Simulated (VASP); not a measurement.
# Ru2Se (Fd-3m) in VASP: single point with PBE

Aim: the single point of Ru2Se with PBE.

All numbers are computed with VASP 6.6.1; they aren't measurements. Logs are shortened: lines on timing, memory, paths and dates and some standing lists are left out, and cuts for length are marked.

### Step 1. The cell of the first run

The structure is cubic, space group Fd-3m (No. 227). The conventional cell has a = 7.413 Å, b = 7.413 Å, c = 7.413 Å, α = 90.00°, β = 90.00°, γ = 90.00°. Se (site symmetry -43m) has 12 Ru at 3.07 Å and 4 Se at 3.21 Å within 4.0 Å. Ru (site symmetry -3m) has 6 Ru at 2.62 Å and 6 Se at 3.07 Å within 3.5 Å.

### Step 2. Single point, PBE

Contents of INCAR:

```
PREC     = Accurate       # precision mode
ENCUT    = 500            # plane-wave cutoff, eV
EDIFF    = 1E-6           # SCF threshold, eV
ISMEAR   = -1             # smearing method
SIGMA    = 0.1            # smearing width, eV
LREAL    = F              # projectors in reciprocal space
LASPH    = T              # aspherical terms in the spheres
NELM     = 120            # most SCF steps
ALGO     = Normal         # electronic algorithm
ISIF     = 2              # what is computed and relaxed
LWAVE    = F              # write WAVECAR
LCHARG   = F              # write CHGCAR
GGA      = PE             # functional
NBANDS   = 43             # bands
GGA_COMPAT= F
```

Contents of KPOINTS:

```
Automatic mesh
0
Gamma
  8 8 8
```

Contents of POSCAR:

```
Ru2Se
1.0
    0.0000000000      3.7067110000      3.7067110000
    3.7067110000      0.0000000000      3.7067110000
    3.7067110000      3.7067110000      0.0000000000
Se Ru
2 4
Direct
    0.0000000000      0.0000000000      0.0000000000
    0.2500000000      0.2500000000      0.2500000000
    0.6250000000      0.6250000000      0.6250000000
    0.1250000000      0.6250000000      0.6250000000
    0.6250000000      0.6250000000      0.1250000000
    0.6250000000      0.1250000000      0.6250000000
```

Potentials or basis: VASP PAW PBE potentials, release 64 (Se, Ru_pv).

Started as:

```console
cat potpaw_PBE.64/Se/POTCAR potpaw_PBE.64/Ru_pv/POTCAR > POTCAR
mpirun -np 1 vasp_std > vasp.out
```

OUTCAR:

```text
PREC = Accurate
   ENCUT = 500
   EDIFF = 1E-6
   ISMEAR = -1
   LREAL = F
   LASPH = T
   NELM = 120
   ISIF = 2
   GGA = PE

 ion  position               nearest neighbor table
   1  0.000  0.000  0.000-   3 3.07   5 3.07   6 3.07   3 3.07   4 3.07   5 3.07   3 3.07   4 3.07
                             6 3.07   4 3.07   5 3.07   6 3.07
   2  0.250  0.250  0.250-   4 3.07   5 3.07   6 3.07   3 3.07   4 3.07   6 3.07   3 3.07   4 3.07
                             5 3.07   3 3.07   5 3.07   6 3.07
   3  0.625  0.625  0.625-   4 2.62   5 2.62   6 2.62   5 2.62   6 2.62   4 2.62   1 3.07   2 3.07
                             1 3.07   2 3.07   1 3.07   2 3.07
   4  0.125  0.625  0.625-   3 2.62   5 2.62   6 2.62   3 2.62   5 2.62   6 2.62   2 3.07   1 3.07
                             1 3.07   2 3.07   2 3.07   1 3.07
   5  0.625  0.625  0.125-   3 2.62   3 2.62   4 2.62   6 2.62   6 2.62   4 2.62   1 3.07   2 3.07
                             1 3.07   2 3.07   1 3.07   2 3.07
   6  0.625  0.125  0.625-   3 2.62   5 2.62   3 2.62   4 2.62   5 2.62   4 2.62   2 3.07   1 3.07
                             2 3.07   2 3.07   1 3.07   1 3.07

  LATTYP: Found a face centered cubic cell.
 ALAT       =     7.4134220000

  Lattice vectors:

 A1 = (   0.0000000000,   3.7067110000,   3.7067110000)
 A2 = (   3.7067110000,   0.0000000000,   3.7067110000)
 A3 = (   3.7067110000,   3.7067110000,   0.0000000000)

Analysis of symmetry for initial positions (statically):
=====================================================================
 Subroutine PRICEL returns:
 Original cell was already a primitive cell.

 Routine SETGRP: Setting up the symmetry group for a
 face centered cubic supercell.

 Subroutine GETGRP returns: Found 48 space group operations
 (whereof 24 operations were pure point group operations)
 out of a pool of 48 trial point group operations.

The static configuration has the point symmetry T_d .
 The point group associated with its full space group is O_h .

Analysis of symmetry for dynamics (positions and initial velocities):
=====================================================================
 Subroutine PRICEL returns:
 Original cell was already a primitive cell.

 Routine SETGRP: Setting up the symmetry group for a
 face centered cubic supercell.

 Subroutine GETGRP returns: Found 48 space group operations
 (whereof 24 operations were pure point group operations)
 out of a pool of 48 trial point group operations.

The dynamic configuration has the point symmetry T_d .
 The point group associated with its full space group is O_h .

 Subroutine INISYM returns: Found 48 space group operations
 (whereof 24 operations are pure point group operations),
 and found     1 'primitive' translations

----------------------------------------------------------------------------------------

                                     Primitive cell

  volume of cell :     101.8582

  direct lattice vectors                    reciprocal lattice vectors
     0.000000000  3.706711000  3.706711000    -0.134890473  0.134890473  0.134890473
     3.706711000  0.000000000  3.706711000     0.134890473 -0.134890473  0.134890473
     3.706711000  3.706711000  0.000000000     0.134890473  0.134890473 -0.134890473

  length of vectors
     5.242080968  5.242080968  5.242080968     0.233637153  0.233637153  0.233637153

  position of ions in fractional coordinates (direct lattice)
     0.000000000  0.000000000  0.000000000
     0.250000000  0.250000000  0.250000000
     0.625000000  0.625000000  0.625000000
     0.125000000  0.625000000  0.625000000
     0.625000000  0.625000000  0.125000000
     0.625000000  0.125000000  0.625000000

  ion indices of the primitive-cell ions
   primitive index   ion index
                 1           1
                 2           2
                 3           3
                 4           4
                 5           5
                 6           6

----------------------------------------------------------------------------------------

 KPOINTS: Automatic mesh

Automatic generation of k-mesh.
 Grid dimensions read from file:
 generate k-points for:    8    8    8

 Generating k-lattice:

  Cartesian coordinates                     Fractional coordinates (reciprocal lattice)
    -0.016861309  0.016861309  0.016861309     0.125000000  0.000000000  0.000000000
     0.016861309 -0.016861309  0.016861309     0.000000000  0.125000000  0.000000000
     0.016861309  0.016861309 -0.016861309     0.000000000  0.000000000  0.125000000

  Length of vectors
     0.029204644  0.029204644  0.029204644

  Shift w.r.t. Gamma in fractional coordinates (k-lattice)
     0.000000000  0.000000000  0.000000000

 Subroutine IBZKPT returns following result:
 ===========================================

 Found     29 irreducible k-points:

 Following reciprocal coordinates:
            Coordinates               Weight
  0.000000  0.000000  0.000000      1.000000
  0.125000  0.000000  0.000000      8.000000
  0.250000  0.000000  0.000000      8.000000
  0.375000  0.000000  0.000000      8.000000
  0.500000  0.000000  0.000000      4.000000
  0.125000  0.125000  0.000000      6.000000
[... 16 lines left out ...]
  0.500000  0.250000  0.125000     48.000000
 -0.375000  0.250000  0.125000     24.000000
 [... further k-points ...]
   k-points           NKPTS =     29   k-points in BZ     NKDIM =     29   number of bands    NBANDS=     43
   number of dos      NEDOS =    301   number of ions     NIONS =      6
   total plane-waves  NPLWV =  64000
   dimension x,y,z NGX =    40 NGY =   40 NGZ =   40
   dimension x,y,z NGXF=    80 NGYF=   80 NGZF=   80
   ions per type =               2   4
   NGX,Y,Z   is equivalent  to a cutoff of  12.69, 12.69, 12.69 a.u.
   NGXF,Y,Z  is equivalent  to a cutoff of  25.37, 25.37, 25.37 a.u.
 SYSTEM =  unknown system
   PREC   = accura    normal or accurate (medium, high low for compatibility)
   ISTART =      0    job   : 0-new  1-cont  2-samecut
   ICHARG =      2    charge: 1-file 2-atom 10-const
   ISPIN  =      1    spin polarized calculation?
   LNONCOLLINEAR =      F non collinear calculations
   LSORBIT =      F    spin-orbit coupling
   LASPH  =      T    aspherical Exc in radial PAW
   ENCUT  =  500.0 eV  36.75 Ry    6.06 a.u.   9.56  9.56  9.56*2*pi/ulx,y,z
   NELM   =    120;   NELMIN=  2; NELMDL= -5     # of ELM steps
   EDIFF  = 0.1E-05   stopping-criterion for ELM
   LREAL  =      F    real-space projection
   EDIFFG = 0.1E-04   stopping-criterion for IOM
   NSW    =      0    number of steps for IOM
   IBRION =     -1    ionic relax: 0-MD 1-quasi-New 2-CG
   NFREE  =      0    steps in history (QN), initial steepest desc. (CG)
   ISIF   =      2    stress and relaxation
   ISYM   =      2    0-nonsym 1-usesym 2-fastsym
   POTIM  = 0.5000    time-step for ionic-motion
   TEBEG  =    0.0;   TEEND  =   0.0 temperature during run
   PSTRESS=    0.0 pullay stress
   NELECT =      68.0000    total number of electrons
   NUPDOWN=      -1.0000    fix difference up-down
   EMIN   =  10.00;   EMAX   =-10.00  energy-range for DOS
   EFERMI =   0.00;   METHOD = LEGACY
   ISMEAR =    -1;   SIGMA  =   0.10  broadening in eV -4-tet -1-fermi 0-gaus
   EFERMI_NEDOS =   21; number of points for ismear=-14 and -15
   IALGO  =     38    algorithm
   IMIX   =      4    mixing-type and parameters
     AMIX     =   0.40;   BMIX     =  1.00
     AMIX_MAG =   1.60;   BMIX_MAG =  1.00
  volume/ion in A,a.u.               =      16.98       114.56
  Fermi-wavevector in a.u.,A,eV,Ry     =   1.430800  2.703821 27.853711  2.047190
  Thomas-Fermi vector in A             =   2.550606
   LORBIT       =      0    0 simple, 1 ext, 2 COOP (PROOUT), +10 PAW based schemes
   GGA     = PE    functional components
   LHFCALC =     F    Hartree Fock is set to
   AEXX    =    0.0000 exact exchange contribution
   IVDW    =     0    specifies the selected vdW correction
   LEPSILON=     F    determine dielectric tensor
   LRPA    =     F    only Hartree local field effects (RPA)
 non-spin polarized calculation
  energy-cutoff  :      500.00
  volume of cell :      101.86
 maximum number of plane-waves:      2637
 NGX is ok and might be reduce to    40

 number of electron      67.9999984 magnetization

 Free energy of the ion-electron system (eV)
  ---------------------------------------------------
  ext. energy  EPLUGINS =         0.00000000
  ---------------------------------------------------
  free energy    TOTEN  =       -38.40162591 eV

  energy without entropy =      -38.03497707  energy(sigma->0) =      -38.21830149

 E-fermi :   9.1196     XC(G=0): -12.2474

 val. band max:        9.1092168380   @ k =   0.3750   0.3750   0.0000
 cond. band min:       9.1308756944   @ k =   0.2500   0.2500   0.0000
 fundamental gap:      0.0216588564
 Fermi energy:         9.1196319567

 k-point     1 :       0.0000    0.0000    0.0000
  band No.  band energies     occupation
      1     -34.4925      2.00000
      2     -33.8365      2.00000
      3     -33.8365      2.00000
      4     -33.8365      2.00000
      5     -33.5941      2.00000
      6     -33.5941      2.00000
[... 35 lines left out ...]
     42      12.0247      0.00000
     43      12.4372      0.00000

 k-point     2 :       0.1250    0.0000    0.0000
  band No.  band energies     occupation
      1     -34.4667      2.00000
      2     -33.8334      2.00000
      3     -33.8252      2.00000
      4     -33.8252      2.00000
      5     -33.5882      2.00000
      6     -33.5882      2.00000
[... 35 lines left out ...]
     42      11.7144      0.00000
     43      13.0743      0.00000

 k-point     3 :       0.2500    0.0000    0.0000
  band No.  band energies     occupation
      1     -34.3990      2.00000
      2     -33.8219      2.00000
      3     -33.7975      2.00000
      4     -33.7975      2.00000
      5     -33.5670      2.00000
      6     -33.5670      2.00000
[... 35 lines left out ...]
     42      11.5304      0.00000
     43      14.0737      0.00000

 k-point     4 :       0.3750    0.0000    0.0000
  band No.  band energies     occupation
      1     -34.3217      2.00000
      2     -33.7983      2.00000
      3     -33.7702      2.00000
      4     -33.7702      2.00000
      5     -33.5227      2.00000
      6     -33.5227      2.00000
[... 863 lines left out ...]
     42      11.2201      0.00000
     43      13.6333      0.00000

 k-point    23 :       0.5000    0.2500    0.1250
  band No.  band energies     occupation
      1     -34.2563      2.00000
      2     -33.8790      2.00000
      3     -33.7248      2.00000
      4     -33.7135      2.00000
      5     -33.5500      2.00000
      6     -33.5218      2.00000
[... 35 lines left out ...]
     42      11.3966      0.00000
     43      13.4426      0.00000

 k-point    24 :      -0.3750    0.2500    0.1250
  band No.  band energies     occupation
      1     -34.2152      2.00000
      2     -33.8907      2.00000
      3     -33.7122      2.00000
      4     -33.6974      2.00000
      5     -33.5650      2.00000
      6     -33.4893      2.00000
[... 35 lines left out ...]
     42      11.1549      0.00000
     43      13.6680      0.00000

 [... further k-points ...]

------------------------ aborting loop because EDIFF is reached ----------------------------------------

  FORCE on cell =-STRESS in cart. coord.  units (eV):
  Direction    XX          YY          ZZ          XY          YZ          ZX
  --------------------------------------------------------------------------------------
  -------------------------------------------------------------------------------------
  Total       -3.6842389     -3.6842389     -3.6842389      0.0000000      0.0000000      0.0000000
  in kB      -57.9511682    -57.9511682    -57.9511682      0.0000000      0.0000000      0.0000000
  external PRESSURE =     -57.9511682 kB  Pullay stress =       0.0000000 kB

 VOLUME and BASIS-vectors are now :
 -----------------------------------------------------------------------------
  energy-cutoff  :      500.00
  volume of cell :      101.86
      direct lattice vectors                 reciprocal lattice vectors
     0.000000000  3.706711000  3.706711000    -0.134890473  0.134890473  0.134890473
     3.706711000  0.000000000  3.706711000     0.134890473 -0.134890473  0.134890473
     3.706711000  3.706711000  0.000000000     0.134890473  0.134890473 -0.134890473

 POSITION                                       TOTAL-FORCE (eV/Angst)
 -----------------------------------------------------------------------------------
      0.00000      0.00000      0.00000         0.000000      0.000000      0.000000
      1.85336      1.85336      1.85336        -0.000000     -0.000000     -0.000000
      4.63339      4.63339      4.63339         0.000000      0.000000      0.000000
      4.63339      2.78003      2.78003         0.000000      0.000000      0.000000
      2.78003      2.78003      4.63339         0.000000      0.000000      0.000000
      2.78003      4.63339      2.78003         0.000000      0.000000      0.000000
 -----------------------------------------------------------------------------------
    total drift:                                0.000000      0.000000      0.000000

  FREE ENERGIE OF THE ION-ELECTRON SYSTEM (eV)
  ---------------------------------------------------
  free  energy   TOTEN  =       -38.4016259108 eV

  energy  without entropy=      -38.0349770737  energy(sigma->0) =      -38.21830149
```

Run time: 3.7 min. Hardware: 1 thread of Intel Xeon 8259CL, shared host; peak memory 0.29 GiB.

What came out:

| Item | Value |
| --- | --- |
| Free energy | -38.4016 eV |
| Pressure | -5.8 GPa |
| Band gap on the k mesh | zero (bands 34 and 35 overlap by 0.40 eV) |

Levels at points of the mesh, in eV from the Fermi level:
| k point | band 31 | band 32 | band 33 | band 34 | band 35 | band 36 | band 37 | band 38 |
| --- | --- | --- | --- | --- | --- | --- | --- | --- |
| (0.00, 0.00, 0.00) | -0.11 | -0.11 | -0.11 | 0.07 | 0.07 | 0.45 | 0.45 | 0.45 |
| (0.50, 0.00, 0.00) | -0.42 | -0.42 | -0.25 | -0.25 | -0.21 | -0.02 | -0.02 | 0.38 |
| (0.50, 0.50, 0.00) | -1.56 | -1.56 | -0.16 | -0.16 | 0.05 | 0.05 | 1.00 | 1.00 |

Caveat: the cell stands under tension.

The gap in the log of VASP goes by the Fermi energy; the results here count the filled bands.